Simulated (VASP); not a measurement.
# HgTe (F-43m) in VASP: further runs, part 2 of 2

VASP 6.6.1.

### Step 3. Vibrations by perturbation theory, LDA (33.98 Å³/atom)

This run uses another cell than the first one, of 33.98 Å³/atom.

Input file INCAR:

```
PREC     = Accurate       # precision mode
ENCUT    = 500            # plane-wave cutoff, eV
EDIFF    = 1E-8           # SCF threshold, eV
ISMEAR   = -1             # smearing method
SIGMA    = 0.15           # smearing width, eV
LREAL    = F              # projectors in reciprocal space
LASPH    = T              # aspherical terms in the spheres
NELM     = 120            # most SCF steps
ALGO     = Normal         # electronic algorithm
ISIF     = 2              # what is computed and relaxed
LWAVE    = F              # write WAVECAR
LCHARG   = F              # write CHGCAR
GGA      = CA             # functional
NBANDS   = 16             # bands
IBRION   = 8              # ionic algorithm
NSW      = 1              # ionic steps
GGA_COMPAT= F
```

Input file KPOINTS:

```
Automatic mesh
0
Gamma
  12 12 12
```

Input file POSCAR:

```
HgTe
1.0
    0.0000000000      3.2390888263      3.2390888263
    3.2390888263      0.0000000000      3.2390888263
    3.2390888263      3.2390888263      0.0000000000
Hg Te
1 1
Direct
    0.0000000000      0.0000000000      0.0000000000
    0.7500000000      0.7500000000      0.7500000000
```

Potentials or basis: VASP PAW LDA potentials, release 64 (Hg, Te).

On the command line:

```sh
cat potpaw_LDA.64/Hg/POTCAR potpaw_LDA.64/Te/POTCAR > POTCAR
mpirun -np 1 vasp_std > vasp.out
```

OUTCAR:

```text
PREC = Accurate
   ENCUT = 500
   EDIFF = 1E-8
   ISMEAR = -1
   LREAL = F
   LASPH = T
   NELM = 120
   ISIF = 2
   GGA = CA
   IBRION = 8
   NSW = 1

 ion  position               nearest neighbor table
   1  0.000  0.000  0.000-   2 2.81   2 2.81   2 2.81   2 2.81
   2  0.750  0.750  0.750-   1 2.81   1 2.81   1 2.81   1 2.81

  LATTYP: Found a face centered cubic cell.
 ALAT       =     6.4781776526

  Lattice vectors:

 A1 = (   0.0000000000,   3.2390888263,   3.2390888263)
 A2 = (   3.2390888263,   0.0000000000,   3.2390888263)
 A3 = (   3.2390888263,   3.2390888263,   0.0000000000)

Analysis of symmetry for initial positions (statically):
=====================================================================
 Subroutine PRICEL returns:
 Original cell was already a primitive cell.

 Routine SETGRP: Setting up the symmetry group for a
 face centered cubic supercell.

 Subroutine GETGRP returns: Found 24 space group operations
 (whereof 24 operations were pure point group operations)
 out of a pool of 48 trial point group operations.

The static configuration has the point symmetry T_d .

Analysis of symmetry for dynamics (positions and initial velocities):
=====================================================================
 Subroutine PRICEL returns:
 Original cell was already a primitive cell.

 Routine SETGRP: Setting up the symmetry group for a
 face centered cubic supercell.

 Subroutine GETGRP returns: Found 24 space group operations
 (whereof 24 operations were pure point group operations)
 out of a pool of 48 trial point group operations.

The dynamic configuration has the point symmetry T_d .

 Subroutine INISYM returns: Found 24 space group operations
 (whereof 24 operations are pure point group operations),
 and found     1 'primitive' translations

----------------------------------------------------------------------------------------

                                     Primitive cell

  volume of cell :      67.9671

  direct lattice vectors                    reciprocal lattice vectors
     0.000000000  3.239088826  3.239088826    -0.154364399  0.154364399  0.154364399
     3.239088826  0.000000000  3.239088826     0.154364399 -0.154364399  0.154364399
     3.239088826  3.239088826  0.000000000     0.154364399  0.154364399 -0.154364399

  length of vectors
     4.580763348  4.580763348  4.580763348     0.267366982  0.267366982  0.267366982

  position of ions in fractional coordinates (direct lattice)
     0.000000000  0.000000000  0.000000000
     0.750000000  0.750000000  0.750000000

  ion indices of the primitive-cell ions
   primitive index   ion index
                 1           1
                 2           2

[... 126 lines left out ...]
 Fermi energy:         3.0697148639

 k-point     1 :       0.0000    0.0000    0.0000
  band No.  band energies     occupation
      1      -9.1641      2.00000
      2      -4.5044      2.00000
      3      -4.5044      2.00000
      4      -4.5044      2.00000
      5      -3.9790      2.00000
      6      -3.9790      2.00000
[... 433 lines left out ...]
      3      -4.3365      2.00000
      4      -3.9976      2.00000
      5      -3.9690      2.00000
      6      -3.6655      2.00000
[... 8 lines left out ...]
     15      12.0749      0.00000
     16      12.2424      0.00000

 [... further k-points ...]

------------------------ aborting loop because EDIFF is reached ----------------------------------------

  FORCE on cell =-STRESS in cart. coord.  units (eV):
  Direction    XX          YY          ZZ          XY          YZ          ZX
  --------------------------------------------------------------------------------------
  -------------------------------------------------------------------------------------
  Total       -0.2708262     -0.2708262     -0.2708262     -0.0000000      0.0000000      0.0000000
  in kB       -6.3841436     -6.3841436     -6.3841436     -0.0000000      0.0000000      0.0000000
  external PRESSURE =      -6.3841436 kB  Pullay stress =       0.0000000 kB

 VOLUME and BASIS-vectors are now :
 -----------------------------------------------------------------------------
  energy-cutoff  :      500.00
  volume of cell :       67.97
      direct lattice vectors                 reciprocal lattice vectors
     0.000000000  3.239088826  3.239088826    -0.154364399  0.154364399  0.154364399
     3.239088826  0.000000000  3.239088826     0.154364399 -0.154364399  0.154364399
     3.239088826  3.239088826  0.000000000     0.154364399  0.154364399 -0.154364399

 POSITION                                       TOTAL-FORCE (eV/Angst)
 -----------------------------------------------------------------------------------
      0.00000      0.00000      0.00000        -0.000000      0.000000     -0.000000
      4.85863      4.85863      4.85863         0.000000     -0.000000      0.000000
 -----------------------------------------------------------------------------------
    total drift:                                0.000000      0.000000      0.000000

  FREE ENERGIE OF THE ION-ELECTRON SYSTEM (eV)
  ---------------------------------------------------
  free  energy   TOTEN  =        -5.0394454546 eV

  energy  without entropy=       -5.0312768841  energy(sigma->0) =       -5.03536117

[... ionic steps 2 to 3 ...]

--------------------------------------- Ionic step        4  -------------------------------------------

------------------------ aborting loop because EDIFF is reached ----------------------------------------

[... ionic steps 5 to 6 ...]

--------------------------------------- Ionic step        7  -------------------------------------------

 Free energy of the ion-electron system (eV)
  ---------------------------------------------------
  ---------------------------------------------------
  free energy    TOTEN  =        -0.04872996 eV

  energy without entropy =       -0.04872996

------------------------ aborting loop because EDIFF is reached ----------------------------------------

 INTERNAL STRAIN TENSOR  FOR ION    2  DIRECTION 1   (eV/Angst):
 -----------------------------------------------------------------------------
     0.00331  0.00000  0.00000
     0.00000  0.00197  4.81074
     0.00000  4.81074  0.00197

 INTERNAL STRAIN TENSOR FOR ION    2 for displacements in x,y,z  (eV/Angst):
          X           Y           Z          XY          YZ          ZX
  --------------------------------------------------------------------------------
  x     0.00000    -0.00000    -0.00000     0.00000     4.81074     0.00000
  y    -0.00000     0.00000    -0.00000     0.00000     0.00000     4.81074
  z    -0.00000    -0.00000     0.00000     4.81074     0.00000     0.00000

 SECOND DERIVATIVES (NOT SYMMETRIZED)
 ------------------------------------
               1X          1Y          1Z          2X          2Y          2Z
  1X    -3.680895    0.000000    0.000000    3.680895    0.000000    0.000000
  1Y     0.000000   -3.680895    0.000000    0.000000    3.680895    0.000000
  1Z     0.000000    0.000000   -3.680895    0.000000    0.000000    3.680895
  2X     3.680661    0.000000    0.000000   -3.680661    0.000000    0.000000
  2Y     0.000000    3.680661    0.000000    0.000000   -3.680661    0.000000
  2Z     0.000000    0.000000    3.680661    0.000000    0.000000   -3.680661

 Eigenvectors and eigenvalues of the dynamical matrix
 ----------------------------------------------------

   1 f  =    3.396266 THz    21.339368 2PiTHz  113.287237 cm-1    14.045821 meV
             X         Y         Z           dx          dy          dz
      0.000000  0.000000  0.000000     0.540114   -0.311595    0.000000
      4.858633  4.858633  4.858633    -0.677175    0.390666   -0.000000
[... 21 lines left out ...]
   6 f/i=    0.000053 THz     0.000330 2PiTHz    0.001753 cm-1     0.000217 meV
             X         Y         Z           dx          dy          dz
      0.000000  0.000000  0.000000     0.490952   -0.512334    0.328125
      4.858633  4.858633  4.858633     0.391583   -0.408637    0.261712

--------------------------------------------------------------------------------------------------------

 ELASTIC MODULI CONTR FROM IONIC RELAXATION (kBar)
 Direction    XX          YY          ZZ          XY          YZ          ZX
 --------------------------------------------------------------------------------
 XX          -0.0000      0.0000      0.0000      0.0000     -0.0000     -0.0000
 YY           0.0000     -0.0000     -0.0000      0.0000      0.0000     -0.0000
 ZZ           0.0000     -0.0000     -0.0000     -0.0000      0.0000     -0.0000
 XY           0.0000      0.0000     -0.0000   -157.9795     -0.0000     -0.0000
 YZ          -0.0000      0.0000      0.0000     -0.0000   -157.9795      0.0000
 ZX          -0.0000     -0.0000     -0.0000     -0.0000      0.0000   -157.9795
 --------------------------------------------------------------------------------
```

Wall time 10 min (1 thread of Intel Xeon Platinum 8259CL at 2.50GHz (Skylake/Cascade Lake), shared host); peak memory 0.7 GiB.

What came out:

* Highest phonon frequency at Γ, LO-TO splitting left out: 113 cm⁻¹

Phonon frequencies in cm⁻¹ (negative: imaginary):
| q point | frequencies |
| --- | --- |
| (0.000, 0.000, 0.000) | 0 0 0 113 113 113 |

Caveat: spin-orbit coupling is left out, which moves the levels of the heavy elements.

### Step 4. Elastic constants, LDA

This run uses another cell than the first one, of 24.10 Å³/atom.

Input file INCAR:

```
  ALGO = Normal
  EDIFF = 1E-8
  ENCUT = 500
  GGA = CA
  GGA_COMPAT = False
  IBRION = 6
  ISIF = 3
  ISMEAR = -1
  LASPH = True
  LCHARG = True
  LREAL = False
  LWAVE = False
  NELM = 120
  NFREE = 2
  NSW = 1
  POTIM = 0.015
  PREC = Accurate
  SIGMA = 0.15
```

Input file KPOINTS:

```
k-points
0
Gamma
  12 12 12
```

Input file POSCAR:

```
HgTe
1.0
    0.0000000000      2.8884907004      2.8884907004
    2.8884907004      0.0000000000      2.8884907004
    2.8884907004      2.8884907004      0.0000000000
Hg Te
1 1
Direct
    0.0000000000      0.0000000000      0.0000000000
    0.7500000000      0.7500000000      0.7500000000
```

On the command line:

```sh
cat potpaw_LDA.64/Hg/POTCAR potpaw_LDA.64/Te/POTCAR > POTCAR
mpirun -np 1 vasp_std > vasp.out
```

It took 30 min on 1 thread of Intel Xeon Platinum 8259CL at 2.50GHz (Skylake/Cascade Lake), shared host; peak memory 0.58 GiB.

It converged, with:

* Elastic constants C11, C12, C44: 185, 208, -24 GPa
* Voigt bulk modulus: 201 GPa
* Highest phonon frequency at Γ, LO-TO splitting left out: 219 cm⁻¹

Phonon frequencies in cm⁻¹ (negative: imaginary):
| q point | frequencies |
| --- | --- |
| (0.000, 0.000, 0.000) | 0 0 0 219 219 219 |

Elastic tensor in Voigt notation (GPa, in the Cartesian axes of the cell as first typed):
```
185 208 208   0   0   0
208 185 208   0   0   0
208 208 185   0   0   0
  0   0   0 -24   0   0
  0   0   0   0 -24   0
  0   0   0   0   0 -24
```

Clamped-ion elastic tensor (GPa):
```
185 208 208   0   0   0
208 185 208   0   0   0
208 208 185   0   0   0
  0   0   0 145   0   0
  0   0   0   0 145   0
  0   0   0   0   0 145
```

Note on the elastic constants: the cell is under a pressure of 36.1 GPa, the mean of the first three numbers on OUTCAR's first "in kB" line. That line isn't among those quoted here. VASP's IBRION = 6 tables leave the pressure out of the nine constants of the upper-left block (C11, C12, …, C33). This is a convention, and it matters only for a stressed cell: the moduli and the test of stability need the slopes of stress against strain, which include it. So 36.1 GPa was added to those nine, and the others, such as C44, are unchanged. That makes C11 185 GPa in place of 149, and the Voigt bulk modulus 201 GPa in place of 164.

Caveat: the cell is under stress, which shifts elastic constants; the elastic tensor has a negative eigenvalue, so either the cell is unstable as it stands or the mesh is too thin; spin-orbit coupling is left out, which moves the levels of the heavy elements.
